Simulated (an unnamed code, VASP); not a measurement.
## BAs in VASP and in the unnamed code

```xyz
2
Lattice="3.1948 0.0000 0.0000 -1.5974 2.7668 0.0000 0.0000 0.0000 2.8978" Properties=species:S:1:pos:R:3 pbc="T T T"
B     1.5974    0.9223    1.4489
As    0.0000    0.0000    0.0000
```

Change from the starting cell: species swapped into the WC type (P-6m2, No. 187).

Alike in both runs: functional PBE; k mesh 24 × 24 × 18; occupations gaussian, width 0.1 eV; no spin polarisation.

The unnamed code relaxed the structure, and its values are those at the end. VASP's run is a single point on that final structure, the one shown.

|  | VASP | unnamed code |
| --- | --- | --- |
| version | VASP 6.6.1 | unnamed code |
| potentials or method | VASP PAW PBE potentials, release 64 (B, As) | scalar-relativistic, plane waves, PAW |
| plane-wave cutoff (eV) | 520 | 420 |
| valence electrons in the cell | 8 | 18 |

```tsv
	VASP	unnamed code	unnamed code less VASP
gap on the k mesh at the Fermi level (eV)	none	none	-
pressure (GPa)	0.3	0.0	-0.29
```

A gap of «none» marks a metal or a gap that the smearing closes. VASP's potentials hold 8 valence electrons a cell and the unnamed code's 18, so a difference there can come from the potentials and not from the codes.

Run times:

|  | VASP | unnamed code |
| --- | --- | --- |
| wall time | not given | 5.2 min |
| run on | 1 core | 1 thread |
| processor | Intel Xeon 6975P-C (Granite Rapids) | Intel Xeon at 2.5 GHz (Skylake/Cascade Lake) |
| launch command | `mpirun -np 1 vasp_std > vasp.out` | `dft run input.yaml --threads 1 --pin off --max-ram 2560MiB --backend cpu --events-out ev --progress --plain --runs-dir out` |

Each run was timed once on a host shared with other jobs, which can slow it. The unnamed code's time covers its whole relaxation, of 5 steps. The unnamed code was a development build. These times show the scale of the cost.
